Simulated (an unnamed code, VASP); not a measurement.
# W in VASP and in the unnamed code

```
CELL_PARAMETERS angstrom
5.08300 0.00000 0.00000
0.00000 5.08300 0.00000
0.00000 0.00000 5.08300
ATOMIC_POSITIONS crystal
W 0.50000 0.25000 0.00000
W 0.50000 0.75000 0.00000
W 0.75000 0.00000 0.50000
W 0.25000 0.00000 0.50000
W 0.00000 0.50000 0.75000
W 0.00000 0.50000 0.25000
W 0.50000 0.50000 0.50000
W 0.00000 0.00000 0.00000
```

Alike in both runs: task relaxation of cell and atoms; functional PBEsol; k mesh 5 × 5 × 5; occupations fermi-dirac, width 0.05 eV; no spin polarisation.

```csv
,VASP,unnamed code
version,VASP 6.6.1,unnamed code
potentials or method,"VASP PAW PBE potentials, release 64 (W_sv)",unnamed-code PAW
plane-wave cutoff (eV),600,420
valence electrons in the cell,112,112
```

The unnamed code gave:

- gap on the k mesh at the Fermi level, each at its own relaxed structure (eV): none
- relaxed volume (Å³/atom): 15.92
- relaxed length of the cell vector where the two differ most in proportion (Å): 5.031

What did VASP give for the same quantities?

gap on the k mesh at the Fermi level, each at its own relaxed structure (eV): none; relaxed volume (Å³/atom): 15.96; relaxed length of the cell vector where the two differ most in proportion (Å): 5.036.

VASP's potentials were made for PBE, not for PBEsol. A gap of «none» marks a metal or a gap that the smearing closes.

Neither program's run includes spin-orbit coupling. Noted on the unnamed code's run: the plane-wave basis is chosen anew once the cell has moved, so the energies of steps on either side of that aren't comparable.

Time and hardware:

|  | VASP | unnamed code |
| --- | --- | --- |
| wall time | not given | 7.7 s |
| run on | 1 core | 4 threads |
| processor | Intel Xeon 6975P-C (Granite Rapids) | Arm Neoverse V2 |
| launch command | `mpirun -np 1 vasp_std > vasp.out` | `dft run input.yaml --threads 4 --pin off --max-ram 11264MiB --backend cpu --events-out ev --progress --plain --runs-dir out` |

Each time is that of a single run on a shared host, so it is rough. The unnamed code's time covers its whole relaxation, of 5 steps. The unnamed code was a development build.
